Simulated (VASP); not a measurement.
Wanted: the native input for a VASP 6.6.1 run.

| Quantity | Value |
| --- | --- |
| Task | single point |
| Functional | PBEsol |
| Potentials or basis | VASP PAW PBE potentials, release 64 (Al, La, Sc_sv) |
| Cutoff | 400 eV |
| k mesh | 1 × 1 × 1 |
| Occupations | gaussian, width 0.1 eV |
| Spin | no spin polarisation |
| Dipole correction | no |
| Further INCAR settings | ALGO = Normal; EDIFF = 1e-06; NBANDS = 46 |

The structure of La3ScAl8 lies in POSCAR:

```
La3ScAl8
1.0
    6.4691315788      0.0000000000      0.0000000000
    0.0000000000      6.4691315788      0.0000000000
    0.0000000000      0.0000000000      6.4691315788
Al La Sc
8 3 1
Direct
    0.0442453514      0.1290027865      0.0034564145
    0.7382542683      0.7681865702      0.4815389766
    0.4225356938      0.0572010316      0.6922692707
    0.8198876364      0.2558842682      0.6787291225
   -0.0720504745      0.8836547735     -0.2012175798
    0.0079783506      0.6264482258      0.1035336802
    0.9496384368      0.3561731543      0.3596045268
    0.4716311553      0.3365004983      0.3930680601
    0.2872818364      0.9526048319      0.2585371745
    0.2364509025      0.5466684294      0.7215085894
    0.6150785390      0.5526274982      0.9565364260
    0.6546346984      1.1112459087      1.0575866199
```

These files were run (other wordings do the same):

INCAR

```
PREC = Accurate
ENCUT = 400
EDIFF = 1E-6
ISMEAR = 0
SIGMA = 0.1
LREAL = F
LASPH = T
NELM = 200
ALGO = Normal
ISIF = 2
LWAVE = F
LCHARG = F
GGA = PS
NBANDS = 46
GGA_COMPAT = F
LMAXMIX = 6
```

KPOINTS

```
Automatic mesh
0
Gamma
  1 1 1
```

Potentials or basis: VASP PAW PBE potentials, release 64 (Al, La, Sc_sv).

Run with:

```console
$ cat potpaw_PBE.64/Al/POTCAR potpaw_PBE.64/La/POTCAR potpaw_PBE.64/Sc_sv/POTCAR > POTCAR
$ mpirun -np 1 vasp_gam > vasp.out
```

It gave:

| Property | Result |
| --- | --- |
| Pressure | 5.2 GPa |
| Largest force | 5.225 eV/Å |

Caveat: the k points lie up to 0.97 Å⁻¹ apart, too coarse for converged energies, forces and pressures; the PAW data sets were made with another functional, which shifts forces and pressure a little.

Wall time 75 s on 1 thread of Intel Xeon 8481C, with other jobs on the host, peak memory 0.24 GiB.
